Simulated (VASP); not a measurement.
# Ga4As3P (I-42m) in VASP: single point with PBE

Aim: the single point of Ga4As3P with PBE.

All numbers are computed with VASP 6.6.1; they aren't measurements. Logs are shortened: lines on timing, memory, paths and dates and some standing lists are left out, and cuts for length are marked.

## 1. The cell of the first run

The structure is tetragonal, space group I-42m (No. 121). The conventional cell has a = 5.612 Å, b = 5.612 Å, c = 11.221 Å, α = 90.00°, β = 90.00°, γ = 90.00°. P (site symmetry -42m) has 4 Ga at 2.38 Å within 3.1 Å. Within 3.1 Å of Ga (site symmetry m) lie 1 P at 2.38 Å and 3 As at 2.44 to 2.46 Å. Within 3.2 Å of As (site symmetry -4) lie 4 Ga at 2.44 Å. As (site symmetry -42m) has 4 Ga at 2.46 Å within 3.2 Å.

## 2. Single point, PBE, non-collinear spin, zero start, spin-orbit coupling

Contents of INCAR:

```
ALGO     = Normal         # electronic algorithm
EDIFF    = 1E-6           # SCF threshold, eV
ENCUT    = 520            # plane-wave cutoff, eV
GGA      = PE             # functional
GGA_COMPAT= False        
ISIF     = 2              # what is computed and relaxed
ISMEAR   = -1             # smearing method
KPAR     = 4            
LASPH    = True           # aspherical terms in the spheres
LCHARG   = False          # write CHGCAR
LORBIT   = 11             # projections on sites
LORBMOM  = True         
LREAL    = False          # projectors in reciprocal space
LSORBIT  = True           # spin-orbit coupling
LWAVE    = False          # write WAVECAR
MAGMOM   = 0 0 0 0 0 0 0 0 0 0 0 0 0 0 0 0 0 0 0 0 0 0 0 0 # initial moments
NBANDS   = 90             # bands
NELM     = 150            # most SCF steps
PREC     = Accurate       # precision mode
SIGMA    = 0.02           # smearing width, eV
```

Contents of KPOINTS:

```
k-points
0
Gamma
  6 6 6
```

Contents of POSCAR:

```
Ga4As3P
1.0
   -2.8058871120      2.8058871120      5.6106343001
    2.8058871120     -2.8058871120      5.6106343001
    2.8058871120      2.8058871120     -5.6106343001
P Ga As
1 4 3
Direct
    0.0000000000      0.0000000000      0.0000000000
    0.6333247871      0.6333247871      0.5123560538
    0.8790312667      0.3666752129      0.0000000000
    0.1209687333      0.1209687333      0.4876439462
    0.3666752129      0.8790312667      0.0000000000
    0.2500000000      0.7500000000      0.5000000000
    0.5000000000      0.5000000000      0.0000000000
    0.7500000000      0.2500000000      0.5000000000
```

Potentials or basis: VASP PAW PBE potentials, release 64 (P, Ga_d, As).

On the command line:

```console
$ cat potpaw_PBE.64/P/POTCAR potpaw_PBE.64/Ga_d/POTCAR potpaw_PBE.64/As/POTCAR > POTCAR
$ mpirun -np 4 vasp_ncl > vasp.out
```

OUTCAR:

```text
EDIFF = 1E-6
   ENCUT = 520
   GGA = PE
   ISIF = 2
   ISMEAR = -1
   LASPH = True
   LORBIT = 11
   LREAL = False
   LSORBIT = True
   NELM = 150
   PREC = Accurate

 ion  position               nearest neighbor table
   1  0.000  0.000  0.000-   2 2.38   3 2.38   4 2.38   5 2.38
   2  0.633  0.633  0.512-   1 2.38   6 2.44   8 2.44   7 2.46
   3  0.879  0.367  0.000-   1 2.38   6 2.44   8 2.44   7 2.46
   4  0.121  0.121  0.488-   1 2.38   6 2.44   8 2.44   7 2.46
   5  0.367  0.879  0.000-   1 2.38   8 2.44   6 2.44   7 2.46
   6  0.250  0.750  0.500-   2 2.44   4 2.44   5 2.44   3 2.44
   7  0.500  0.500  0.000-   2 2.46   3 2.46   5 2.46   4 2.46
   8  0.750  0.250  0.500-   2 2.44   3 2.44   4 2.44   5 2.44

  LATTYP: Found a body centered tetragonal cell.
 ALAT       =     5.6117742240
 C/A-ratio  =     1.9995937385

  Lattice vectors:

 A1 = (  -2.8058871120,   2.8058871120,   5.6106343001)
 A2 = (   2.8058871120,  -2.8058871120,   5.6106343001)
 A3 = (   2.8058871120,   2.8058871120,  -5.6106343001)

Analysis of symmetry for initial positions (statically):
=====================================================================
 Subroutine PRICEL returns:
 Original cell was already a primitive cell.

 Routine SETGRP: Setting up the symmetry group for a
 body centered tetragonal supercell.

 Subroutine GETGRP returns: Found  8 space group operations
 (whereof  8 operations were pure point group operations)
 out of a pool of 16 trial point group operations.

The static configuration has the point symmetry D_2d.

Analysis of symmetry for dynamics (positions and initial velocities):
=====================================================================
 Subroutine PRICEL returns:
 Original cell was already a primitive cell.

 Routine SETGRP: Setting up the symmetry group for a
 body centered tetragonal supercell.

 Subroutine GETGRP returns: Found  8 space group operations
 (whereof  8 operations were pure point group operations)
 out of a pool of 16 trial point group operations.

The dynamic configuration has the point symmetry D_2d.

Analysis of structural, dynamic, and magnetic symmetry:
=====================================================================
 Subroutine PRICEL returns:
 Original cell was already a primitive cell.

 Routine SETGRP: Setting up the symmetry group for a
 body centered tetragonal supercell.

 Subroutine GETGRP returns: Found  8 space group operations
 (whereof  8 operations were pure point group operations)
 out of a pool of 16 trial point group operations.

The overall configuration has the point symmetry D_2d.

 Subroutine INISYM returns: Found  8 space group operations
 (whereof  8 operations are pure point group operations),
 and found     1 'primitive' translations

----------------------------------------------------------------------------------------

                                     Primitive cell

  volume of cell :     176.6902

  direct lattice vectors                    reciprocal lattice vectors
    -2.805887112  2.805887112  5.610634300     0.000000000  0.178196763  0.089116484
     2.805887112 -2.805887112  5.610634300     0.178196763  0.000000000  0.089116484
     2.805887112  2.805887112 -5.610634300     0.178196763  0.178196763  0.000000000

  length of vectors
     6.872060988  6.872060988  6.872060988     0.199238134  0.199238134  0.252008279

  position of ions in fractional coordinates (direct lattice)
     0.000000000  0.000000000  0.000000000
     0.633324787  0.633324787  0.512356054
     0.879031267  0.366675213  0.000000000
     0.120968733  0.120968733  0.487643946
     0.366675213  0.879031267  0.000000000
     0.250000000  0.750000000  0.500000000
     0.500000000  0.500000000  0.000000000
     0.750000000  0.250000000  0.500000000

  ion indices of the primitive-cell ions
   primitive index   ion index
[... 2237 lines left out ...]
  -------------------------------------------------------------------------------------
  Total        3.1214751      3.1214751      3.1180706      0.0000000      0.0000000      0.0000000
  in kB       28.3046714     28.3046714     28.2738000      0.0000000      0.0000000      0.0000000
  external PRESSURE =      28.2943809 kB  Pullay stress =       0.0000000 kB

 VOLUME and BASIS-vectors are now :
 -----------------------------------------------------------------------------
  energy-cutoff  :      520.00
  volume of cell :      176.69
      direct lattice vectors                 reciprocal lattice vectors
    -2.805887112  2.805887112  5.610634300     0.000000000  0.178196763  0.089116484
     2.805887112 -2.805887112  5.610634300     0.178196763  0.000000000  0.089116484
     2.805887112  2.805887112 -5.610634300     0.178196763  0.178196763  0.000000000

 POSITION                                       TOTAL-FORCE (eV/Angst)
 -----------------------------------------------------------------------------------
      0.00000      0.00000      0.00000        -0.000000      0.000000      0.000000
      1.43761      1.43761      4.23207         0.035245      0.035245      0.038542
     -1.43761      1.43761      6.98920        -0.035245      0.035245     -0.038542
      1.36827      1.36827     -1.37857        -0.035245     -0.035245      0.038542
      1.43761     -1.43761      6.98920         0.035245     -0.035245     -0.038542
      2.80589      0.00000      2.80532        -0.000000      0.000000      0.000000
      0.00000      0.00000      5.61063         0.000000      0.000000      0.000000
      0.00000      2.80589      2.80532        -0.000000      0.000000      0.000000
 -----------------------------------------------------------------------------------
    total drift:                               -0.000002     -0.000002     -0.000003

  FREE ENERGIE OF THE ION-ELECTRON SYSTEM (eV)
  ---------------------------------------------------
  free  energy   TOTEN  =       -33.9167726321 eV

  energy  without entropy=      -33.9167726319  energy(sigma->0) =      -33.91677263

 orbital moment (x)

 # of ion     p       d       tot
 ----------------------------------------
  1        -0.000   0.000  -0.000
  2         0.000  -0.000   0.000
  3        -0.000   0.000  -0.000
  4        -0.000   0.000  -0.000
  5         0.000  -0.000   0.000
  6        -0.000  -0.000  -0.000
  7         0.000   0.000   0.000
  8        -0.000   0.000   0.000
 ----------------------------------------
           -0.000  -0.000  -0.000

 orbital moment (y)

 # of ion     p       d       tot
 ----------------------------------------
  1        -0.000   0.000  -0.000
  2        -0.000   0.000  -0.000
  3        -0.000   0.000  -0.000
  4         0.000  -0.000   0.000
  5         0.000  -0.000   0.000
  6        -0.000   0.000  -0.000
  7         0.000   0.000   0.000
  8        -0.000   0.000  -0.000
 ----------------------------------------
            0.000  -0.000   0.000

 orbital moment (z)

 # of ion     p       d       tot
 ----------------------------------------
  1         0.000   0.000   0.000
  2         0.000  -0.000  -0.000
  3         0.000   0.000   0.000
  4         0.000   0.000   0.000
  5         0.000  -0.000  -0.000
  6         0.000   0.000   0.000
  7         0.000   0.000   0.000
  8        -0.000  -0.000  -0.000
 ----------------------------------------
           -0.000   0.000  -0.000

 Spin-Orbit-Coupling matrix elements

 Ion:    1  E_soc:     -0.0009502
 l=   1
     0.0000000    -0.0001586    -0.0001579
    -0.0001586     0.0000000    -0.0001586
    -0.0001579    -0.0001586     0.0000000
 l=   2
     0.0000000     0.0000000     0.0000000     0.0000000     0.0000000
     0.0000000     0.0000000     0.0000000     0.0000000     0.0000000
     0.0000000     0.0000000     0.0000000     0.0000000     0.0000000
     0.0000000     0.0000000     0.0000000     0.0000000     0.0000000
     0.0000000     0.0000000     0.0000000     0.0000000     0.0000000
 l=   3
     0.0000000     0.0000000     0.0000000     0.0000000     0.0000000     0.0000000     0.0000000
     0.0000000     0.0000000     0.0000000     0.0000000     0.0000000     0.0000000     0.0000000
     0.0000000     0.0000000     0.0000000     0.0000000     0.0000000     0.0000000     0.0000000
     0.0000000     0.0000000     0.0000000     0.0000000     0.0000000     0.0000000     0.0000000
[... 129 lines left out ...]
 l=   2
     0.0000000    -0.0000037     0.0000000    -0.0000037    -0.0000038
    -0.0000037     0.0000000    -0.0000026    -0.0000039    -0.0000009
     0.0000000    -0.0000026     0.0000000    -0.0000026     0.0000000
    -0.0000037    -0.0000039    -0.0000026     0.0000000    -0.0000009
    -0.0000038    -0.0000009     0.0000000    -0.0000009     0.0000000
 l=   3
     0.0000000     0.0000000     0.0000000     0.0000000     0.0000000     0.0000000     0.0000000
     0.0000000     0.0000000     0.0000000     0.0000000     0.0000000     0.0000000     0.0000000
     0.0000000     0.0000000     0.0000000     0.0000000     0.0000000     0.0000000     0.0000000
     0.0000000     0.0000000     0.0000000     0.0000000     0.0000000     0.0000000     0.0000000
     0.0000000     0.0000000     0.0000000     0.0000000     0.0000000     0.0000000     0.0000000
     0.0000000     0.0000000     0.0000000     0.0000000     0.0000000     0.0000000     0.0000000
     0.0000000     0.0000000     0.0000000     0.0000000     0.0000000     0.0000000     0.0000000

 total charge

# of ion       s       p       d       tot
------------------------------------------
    1        1.025   1.503   0.000   2.528
    2        0.877   0.808   9.998  11.683
    3        0.877   0.808   9.998  11.683
    4        0.877   0.808   9.998  11.683
    5        0.877   0.808   9.998  11.683
    6        1.208   1.605   0.031   2.845
    7        1.209   1.595   0.030   2.834
    8        1.208   1.605   0.031   2.845
--------------------------------------------------
tot          8.158   9.540  40.084  57.782

 magnetization (x)

# of ion       s       p       d       tot
------------------------------------------
    1        0.000  -0.000   0.000  -0.000
    2        0.000  -0.000  -0.000  -0.000
    3       -0.000   0.000   0.000   0.000
    4       -0.000   0.000   0.000   0.000
    5        0.000  -0.000  -0.000  -0.000
    6        0.000   0.000   0.000   0.000
    7        0.000   0.000  -0.000   0.000
    8        0.000   0.000   0.000   0.000
--------------------------------------------------
tot         -0.000  -0.000   0.000  -0.000

 magnetization (y)

# of ion       s       p       d       tot
------------------------------------------
    1        0.000   0.000   0.000   0.000
    2       -0.000   0.000   0.000   0.000
    3       -0.000   0.000   0.000   0.000
    4        0.000  -0.000  -0.000  -0.000
    5        0.000  -0.000  -0.000  -0.000
    6       -0.000   0.000  -0.000  -0.000
    7       -0.000   0.000   0.000  -0.000
    8        0.000   0.000  -0.000  -0.000
--------------------------------------------------
tot          0.000   0.000  -0.000   0.000

 magnetization (z)

# of ion       s       p       d       tot
------------------------------------------
    1        0.000  -0.000   0.000  -0.000
    2       -0.000   0.000   0.000   0.000
    3       -0.000   0.000   0.000  -0.000
    4        0.000   0.000   0.000   0.000
    5        0.000  -0.000  -0.000   0.000
    6       -0.000  -0.000  -0.000  -0.000
    7        0.000   0.000  -0.000   0.000
    8        0.000   0.000   0.000   0.000
--------------------------------------------------
tot          0.000   0.000   0.000   0.000
```

Wall time 9.6 min (4 MPI ranks of Intel Xeon Platinum 8488C (Sapphire Rapids), shared host); peak memory 1.5 GiB.

Results:

```yaml
Free_energy: -33.9168 eV
Pressure: 2.8 GPa
Largest_force: 0.063 eV/Å
Net_moment: 0.00 μB per cell
Valence_electrons_inside_the_program's_atomic_spheres: P 2.53; Ga 11.68; As 2.85, 2.83 (each value once)
```

Forces on the atoms (eV/Å):
```
P    0.000  0.000  0.000
Ga   0.035  0.035  0.039
Ga  -0.035  0.035 -0.039
Ga  -0.035 -0.035  0.039
Ga   0.035 -0.035 -0.039
As   0.000  0.000  0.000
As   0.000  0.000  0.000
As   0.000  0.000  0.000
```

Moments on the atoms (μB; x, y, z):
```
P   0.00 0.00 0.00
Ga  0.00 0.00 0.00
Ga  0.00 0.00 0.00
Ga  0.00 0.00 0.00
Ga  0.00 0.00 0.00
As  0.00 0.00 0.00
As  0.00 0.00 0.00
As  0.00 0.00 0.00
```
